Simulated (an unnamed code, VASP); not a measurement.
SnO2: VASP beside the unnamed code

File INCAR:

```
SYSTEM = SnO2
PREC = Accurate ; ENCUT = 520
EDIFF = 1E-7 ; ISMEAR = -1
SIGMA = 0.02 ; LREAL = .False.
LASPH = .True. ; NELM = 100
ALGO = Normal ; ISIF = 2
LWAVE = .False. ; LCHARG = .False.
LDIPOL = .True. ; IDIPOL = 3
DIPOL = 0.5 0.5 0.315 ; GGA = PE
NBANDS = 20
```

The input KPOINTS:

```
Automatic mesh
0
Gamma
  12 12 1
  0 0 0
```

File POSCAR:

```
SnO2
1.0
    3.0294863712      0.0000000000      0.0000000000
   -1.5147431856      2.6236121579      0.0000000000
    0.0000000000      0.0000000000     28.5336526072
Sn O
1 2
Direct
    0.0000000000      0.0000000000      0.3154170314
    0.3333333333      0.6666666667      0.3528020533
    0.6666666667      0.3333333333      0.2780320095
```

Input for the unnamed code:

```yaml
crystal:
  lattice:
    - [3.0294863712, 0.0, 0.0]
    - [-1.5147431856, 2.6236121579, 0.0]
    - [0.0, 0.0, 28.5336526072]
  atoms:
    - { symbol: Sn, position: [0.0, 0.0, 0.3154170314] }
    - { symbol: O, position: [0.3333333333, 0.6666666667, 0.3528020533] }
    - { symbol: O, position: [0.6666666667, 0.3333333333, 0.2780320095] }
  periodic: [true, true, false]
kpoints:
  mp_grid: { grid: [12, 12, 1] }
  band_path:
    path:
      - [0.0, 0.0, 0.0]
      - [0.5, 0.0, 0.0]
      - [0.3333333333, 0.3333333333, 0.0]
      - [0.05, 0.0, 0.0]
      - [0.239583, 0.239583, 0.0]
    npoints: 1
hamiltonian:
  xc: pbe
scf:
  occupations: { method: fermi_dirac, width: 0.02 }
  n_extra_bands: 4
output:
  forces: true
  stress: true
  eigenvalues: true
  write_density: true
  write_potential: true
  elf: true
  volumetric_format: npy
```

Change from the starting cell: hydrostatic strain -5.0%.

Alike in both runs: task single point; functional PBE; k mesh 12 × 12 × 1; occupations fermi-dirac, width 0.02 eV; no spin polarisation.

|  | VASP | unnamed code |
| --- | --- | --- |
| version | VASP 6.6.1 | unnamed code |
| potentials or method | VASP PAW PBE potentials, release 64 (Sn_d, O) | plane waves, PAW |
| plane-wave cutoff (eV) | 520 | 420 |
| valence electrons in the cell | 26 | 26 |

|  | VASP | unnamed code | unnamed code less VASP |
| --- | --- | --- | --- |
| gap on the k mesh at the Fermi level (eV) | 3.71 | 3.74 | +0.028 |
| rms of the force components (eV/Å) | 0.339 | 0.302 | -0.0361 |

Atom by atom the forces differ by 0.036 eV/Å (rms over components). The unnamed code's warnings: xc potential rough in thin density.

Cost of the runs:

- unnamed code: 1.1 s of wall time on 4 threads of an AMD EPYC 9R45 (Zen 5), started by `dft run input.yaml --threads 4 --pin off --max-ram 5529MiB --backend cpu --events-out ev --progress --plain --runs-dir out`.

Each run was timed once on a host shared with other jobs, which can slow it. A time includes anything else that the run computed. The unnamed code was a development build.
